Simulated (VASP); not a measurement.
# CdTe (F-43m) in VASP: vibrations by perturbation theory with LDA

Aim: the vibrations by perturbation theory of CdTe with LDA.

Program: VASP 6.6.1. These are calculated values, not measurements. Logs are shortened: lines on timing, memory, paths and dates and some standing lists are left out, and cuts for length are marked.

### 1 The cell of the first run

Symmetry: F-43m, No. 216, cubic system. Conventional cell: a = 6.052 Å, b = 6.052 Å, c = 6.052 Å, α = 90.00°, β = 90.00°, γ = 90.00°. Within 3.5 Å of Cd (site symmetry -43m) lie 4 Te at 2.62 Å. Te (site symmetry -43m) has 4 Cd at 2.62 Å within 3.5 Å.

### 2 Vibrations by perturbation theory, LDA

The input, INCAR:

```
ALGO = Normal
EDIFF = 1E-8
ENCUT = 500
GGA = CA
GGA_COMPAT = False
IBRION = 8
ISIF = 2
ISMEAR = 0
LASPH = True
LCHARG = False
LEPSILON = True
LREAL = False
LWAVE = False
NBANDS = 16
NELM = 120
NSW = 1
PREC = Accurate
SIGMA = 0.01
```

The input, KPOINTS:

```
k-points
0
Gamma
  8 8 8
```

The input, POSCAR:

```
CdTe
1.0
    0.0000000000      3.0259538498      3.0259538498
    3.0259538498      0.0000000000      3.0259538498
    3.0259538498      3.0259538498      0.0000000000
Cd Te
1 1
Direct
    0.0000000000      0.0000000000      0.0000000000
    0.7500000000      0.7500000000      0.7500000000
```

Potentials or basis: VASP PAW LDA potentials, release 64 (Cd, Te).

Run with:

```bash
$ cat potpaw_LDA.64/Cd/POTCAR potpaw_LDA.64/Te/POTCAR > POTCAR
$ mpirun -np 1 vasp_std > vasp.out
```

OUTCAR:

```text
EDIFF = 1E-8
   ENCUT = 500
   GGA = CA
   IBRION = 8
   ISIF = 2
   ISMEAR = 0
   LASPH = True
   LEPSILON = True
   LREAL = False
   NELM = 120
   NSW = 1
   PREC = Accurate

 ion  position               nearest neighbor table
   1  0.000  0.000  0.000-   2 2.62   2 2.62   2 2.62   2 2.62
   2  0.750  0.750  0.750-   1 2.62   1 2.62   1 2.62   1 2.62

  LATTYP: Found a face centered cubic cell.
 ALAT       =     6.0519076996

  Lattice vectors:

 A1 = (   0.0000000000,   3.0259538498,   3.0259538498)
 A2 = (   3.0259538498,   0.0000000000,   3.0259538498)
 A3 = (   3.0259538498,   3.0259538498,   0.0000000000)

Analysis of symmetry for initial positions (statically):
=====================================================================
 Subroutine PRICEL returns:
 Original cell was already a primitive cell.

 Routine SETGRP: Setting up the symmetry group for a
 face centered cubic supercell.

 Subroutine GETGRP returns: Found 24 space group operations
 (whereof 24 operations were pure point group operations)
 out of a pool of 48 trial point group operations.

The static configuration has the point symmetry T_d .

Analysis of symmetry for dynamics (positions and initial velocities):
=====================================================================
 Subroutine PRICEL returns:
 Original cell was already a primitive cell.

 Routine SETGRP: Setting up the symmetry group for a
 face centered cubic supercell.

 Subroutine GETGRP returns: Found 24 space group operations
 (whereof 24 operations were pure point group operations)
 out of a pool of 48 trial point group operations.

The dynamic configuration has the point symmetry T_d .

 Subroutine INISYM returns: Found 24 space group operations
 (whereof 24 operations are pure point group operations),
 and found     1 'primitive' translations

----------------------------------------------------------------------------------------

                                     Primitive cell

  volume of cell :      55.4137

  direct lattice vectors                    reciprocal lattice vectors
     0.000000000  3.025953850  3.025953850    -0.165237153  0.165237153  0.165237153
     3.025953850  0.000000000  3.025953850     0.165237153 -0.165237153  0.165237153
     3.025953850  3.025953850  0.000000000     0.165237153  0.165237153 -0.165237153

  length of vectors
     4.279344974  4.279344974  4.279344974     0.286199145  0.286199145  0.286199145

  position of ions in fractional coordinates (direct lattice)
     0.000000000  0.000000000  0.000000000
     0.750000000  0.750000000  0.750000000

  ion indices of the primitive-cell ions
   primitive index   ion index
                 1           1
                 2           2

----------------------------------------------------------------------------------------

 KPOINTS: k-points

Automatic generation of k-mesh.
 Grid dimensions read from file:
 generate k-points for:    8    8    8

 Generating k-lattice:

  Cartesian coordinates                     Fractional coordinates (reciprocal lattice)
    -0.020654644  0.020654644  0.020654644     0.125000000  0.000000000  0.000000000
     0.020654644 -0.020654644  0.020654644     0.000000000  0.125000000  0.000000000
[... 604 lines left out ...]
  ---------------------------------------------------
  free energy    TOTEN  =        -1.35314491 eV

  energy without entropy =       -1.35314491

------------------------ aborting loop because EDIFF is reached ----------------------------------------

--------------------------------------- Ionic step        2  -------------------------------------------

------------------------ aborting loop because EDIFF is reached ----------------------------------------

--------------------------------------- Ionic step        3  -------------------------------------------

------------------------ aborting loop because EDIFF is reached ----------------------------------------

 PIEZOELECTRIC TENSOR FIELD DIRECTION 3  (e Angst)
 -----------------------------------------------------------------------------
    -0.00165  1.72476  0.00000           (  0.00000 -0.06988  0.00000)
     1.72476 -0.00165  0.00000           ( -0.06988  0.00000  0.00000)
     0.00000  0.00000  0.00024           (  0.00000  0.00000  0.00000)

 PIEZOELECTRIC TENSOR FIELD DIRECTION 3  (C/m^2)
 -----------------------------------------------------------------------------
    -0.00048  0.49868  0.00000
     0.49868 -0.00048  0.00000
     0.00000  0.00000  0.00007

--------------------------------------- Ionic step        4  -------------------------------------------

------------------------ aborting loop because EDIFF is reached ----------------------------------------

[... ionic steps 5 to 6 ...]

--------------------------------------- Ionic step        7  -------------------------------------------

 Free energy of the ion-electron system (eV)
  ---------------------------------------------------
  ---------------------------------------------------
  free energy    TOTEN  =        -0.04882065 eV

  energy without entropy =       -0.04882065

------------------------ aborting loop because EDIFF is reached ----------------------------------------

 INTERNAL STRAIN TENSOR  FOR ION    2  DIRECTION 1   (eV/Angst):
 -----------------------------------------------------------------------------
    -0.01259  0.00000  0.00000
     0.00000  0.00920 14.25533
     0.00000 14.25533  0.00920

 MACROSCOPIC STATIC DIELECTRIC TENSOR (including local field effects in DFT)
 ------------------------------------------------------
           9.417806     0.000000    -0.000000
           0.000000     9.417806    -0.000000
          -0.000000     0.000000     9.417806
 ------------------------------------------------------

 PIEZOELECTRIC TENSOR (including local field effects)  for field in x, y, z        (e  Angst)
          XX          YY          ZZ          XY          YZ          ZX
  --------------------------------------------------------------------------------
  x     0.00000     0.00000    -0.00000     0.00000     1.74664     0.00000
  y    -0.00000     0.00000    -0.00000     0.00000     0.00000     1.74664
  z    -0.00000    -0.00000     0.00000     1.74664     0.00000     0.00000

 PIEZOELECTRIC TENSOR (including local field effects)  for field in x, y, z        (C/m^2)
          XX          YY          ZZ          XY          YZ          ZX
  --------------------------------------------------------------------------------
  x     0.00000     0.00000    -0.00000     0.00000     0.50501     0.00000
  y    -0.00000     0.00000    -0.00000     0.00000     0.00000     0.50501
  z    -0.00000    -0.00000     0.00000     0.50501     0.00000     0.00000

 BORN EFFECTIVE CHARGES (including local field effects) (in |e|, cummulative output)
 ---------------------------------------------------------------------------------
 ion    1
    1     1.84182    -0.00000    -0.00000
    2    -0.00000     1.84182    -0.00000
    3    -0.00000     0.00000     1.84182
 ion    2
    1    -1.84182     0.00000     0.00000
    2     0.00000    -1.84182     0.00000
    3     0.00000     0.00000    -1.84182

 INTERNAL STRAIN TENSOR FOR ION    2 for displacements in x,y,z  (eV/Angst):
          X           Y           Z          XY          YZ          ZX
  --------------------------------------------------------------------------------
  x    -0.00000     0.00000     0.00000     0.00000    14.25533     0.00000
  y     0.00000    -0.00000     0.00000     0.00000     0.00000    14.25533
  z     0.00000     0.00000    -0.00000    14.25533     0.00000     0.00000

 SECOND DERIVATIVES (NOT SYMMETRIZED)
 ------------------------------------
               1X          1Y          1Z          2X          2Y          2Z
  1X    -8.749386    0.000000    0.000000    8.749386    0.000000    0.000000
  1Y     0.000000   -8.749386    0.000000    0.000000    8.749386    0.000000
  1Z     0.000000    0.000000   -8.749386    0.000000    0.000000    8.749386
  2X     8.772165    0.000000    0.000000   -8.772165    0.000000    0.000000
  2Y     0.000000    8.772165    0.000000    0.000000   -8.772165    0.000000
  2Z     0.000000    0.000000    8.772165    0.000000    0.000000   -8.772165

 Eigenvectors and eigenvalues of the dynamical matrix
 ----------------------------------------------------

   1 f  =    5.985357 THz    37.607107 2PiTHz  199.650018 cm-1    24.753436 meV
             X         Y         Z           dx          dy          dz
      0.000000  0.000000  0.000000     0.000000    0.728694    0.000000
      4.538931  4.538931  4.538931     0.000000   -0.684840    0.000000
[... 21 lines left out ...]
   6 f/i=    0.003883 THz     0.024399 2PiTHz    0.129530 cm-1     0.016060 meV
             X         Y         Z           dx          dy          dz
      0.000000  0.000000  0.000000     0.000000    0.000000   -0.684840
      4.538931  4.538931  4.538931     0.000000    0.000000   -0.728694

--------------------------------------------------------------------------------------------------------

 MACROSCOPIC STATIC DIELECTRIC TENSOR IONIC CONTRIBUTION
 ------------------------------------------------------
           1.264448     0.000000     0.000000
           0.000000     1.264448    -0.000000
           0.000000    -0.000000     1.264448
 ------------------------------------------------------

 ELASTIC MODULI CONTR FROM IONIC RELAXATION (kBar)
 Direction    XX          YY          ZZ          XY          YZ          ZX
 --------------------------------------------------------------------------------
 XX          -0.0000      0.0000      0.0000     -0.0000      0.0000     -0.0000
 YY           0.0000     -0.0000     -0.0000     -0.0000     -0.0000      0.0000
 ZZ           0.0000     -0.0000     -0.0000      0.0000     -0.0000     -0.0000
 XY          -0.0000     -0.0000      0.0000   -685.1469     -0.0000      0.0000
 YZ           0.0000     -0.0000     -0.0000     -0.0000   -685.1469     -0.0000
 ZX          -0.0000      0.0000     -0.0000      0.0000     -0.0000   -685.1469
 --------------------------------------------------------------------------------

 PIEZOELECTRIC TENSOR IONIC CONTR  for field in x, y, z        (C/m^2)
          XX          YY          ZZ          XY          YZ          ZX
  --------------------------------------------------------------------------------
  x     0.00000    -0.00000    -0.00000    -0.00000    -0.87582    -0.00000
  y    -0.00000     0.00000    -0.00000     0.00000    -0.00000    -0.87582
  z    -0.00000    -0.00000     0.00000    -0.87582    -0.00000     0.00000
```

Wall time 5.5 min (1 thread of Intel Xeon 8481C, shared host); peak memory 0.34 GiB.

What came out:

```yaml
Electronic_dielectric_tensor_diagonal: 9.42
Born_charges_mean_of_the_diagonal: Cd +1.84; Te -1.84 e
Highest_phonon_frequency_at_Γ_LO-TO_splitting_left_out: 200 cm⁻¹
```

Phonon frequencies in cm⁻¹ (negative: imaginary):
| q point | frequencies |
| --- | --- |
| (0.000, 0.000, 0.000) | 0 0 0 200 200 200 |

Electronic dielectric tensor:
```
9.42 0.00 0.00
0.00 9.42 0.00
0.00 0.00 9.42
```

Born effective charge tensors (e):
atom 1, Cd
```
1.84 0.00 0.00
0.00 1.84 0.00
0.00 0.00 1.84
```
atom 2, Te
```
-1.84  0.00  0.00
 0.00 -1.84  0.00
 0.00  0.00 -1.84
```

Caveat: the cell stands under pressure or tension, which shifts response properties; spin-orbit coupling is left out, which moves the levels of the heavy elements.
